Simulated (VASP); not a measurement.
Wanted: the native input for a VASP 6.6.1 run.

```yaml
Task: relaxation of cell and atoms
Functional: PBE
Potentials_or_basis: VASP PAW PBE potentials, release 64 (Mg, Cl)
Cutoff: 600 eV
k_mesh: 3 × 3 × 4
Occupations: gaussian, width 0.1 eV
Spin: no spin polarisation
Dipole_correction: no
Further_INCAR_settings: ALGO = Normal; EDIFF = 1e-06; IBRION = 2; EDIFFG = -0.04; NSW = 90; ISIF = 3
```

The structure of Mg2Cl lies in POSCAR:

```
Mg2Cl
1.0
    6.2833823613      0.0000000000      0.0000000000
   -3.1416911806      5.4415687465      0.0000000000
    0.0000000000      0.0000000000      6.9126175595
Mg Cl
6 3
Direct
    0.4150000000      0.2720000000      0.2130000000
    0.7280000000      0.1430000000      0.5463333333
    0.8570000000      0.5850000000      0.8796666667
    0.2720000000      0.4150000000      0.7870000000
    0.1430000000      0.7280000000      0.4536666667
    0.5850000000      0.8570000000      0.1203333333
    0.4650000000      0.0000000000      0.3333333333
    0.0000000000      0.4650000000      0.6666666667
    0.5350000000      0.5350000000      0.0000000000
```

One way to write it, as run:

INCAR

```
SYSTEM = Mg2Cl
PREC     = Accurate       ! precision mode
ENCUT    = 600            ! plane-wave cutoff, eV
EDIFF    = 1E-6           ! SCF threshold, eV
ISMEAR   = 0              ! smearing method
SIGMA    = 0.1            ! smearing width, eV
LREAL    = .FALSE.        ! projectors in reciprocal space
LASPH    = .TRUE.         ! aspherical terms in the spheres
NELM     = 80             ! most SCF steps
ALGO     = Normal         ! electronic algorithm
ISIF     = 3              ! what is computed and relaxed
LWAVE    = .FALSE.        ! write WAVECAR
LCHARG   = .FALSE.        ! write CHGCAR
GGA      = PE             ! functional
IBRION   = 2              ! ionic algorithm
NSW      = 90             ! ionic steps
EDIFFG   = -0.04          ! ionic threshold
```

KPOINTS

```
Automatic mesh
0
G
  3 3 4
  0 0 0
```

Potentials or basis: VASP PAW PBE potentials, release 64 (Mg, Cl).

The run is started by

```console
$ cat potpaw_PBE.64/Mg/POTCAR potpaw_PBE.64/Cl/POTCAR > POTCAR
$ mpirun -np 1 vasp_std > vasp.out
```

It gave:

| Quantity | Value |
| --- | --- |
| Relaxed volume | 31.89 Å³/atom |
| Relaxed cell | a = 7.358 Å, b = 7.358 Å, c = 6.122 Å, α = 90.00°, β = 90.00°, γ = 120.00° |
| Space group after relaxing (to 0.1 Å) | P3_121 (No. 152) |
| Pressure after relaxing | 0.0 GPa |
| Largest force after relaxing | 0.034 eV/Å |
| Band gap on the k mesh | zero (an odd number of electrons rules out a gap without spin polarisation) |

Caveat: the k points lie up to 0.33 Å⁻¹ apart in the final cell, too coarse for converged energies and pressures of a metal; the volume moved by over 15 % at a fixed basis, so the end points are rough.

Run time: 52 min on 1 thread of Oxide Virtual Turin-like Processor (shared host), peak memory 0.39 GiB.
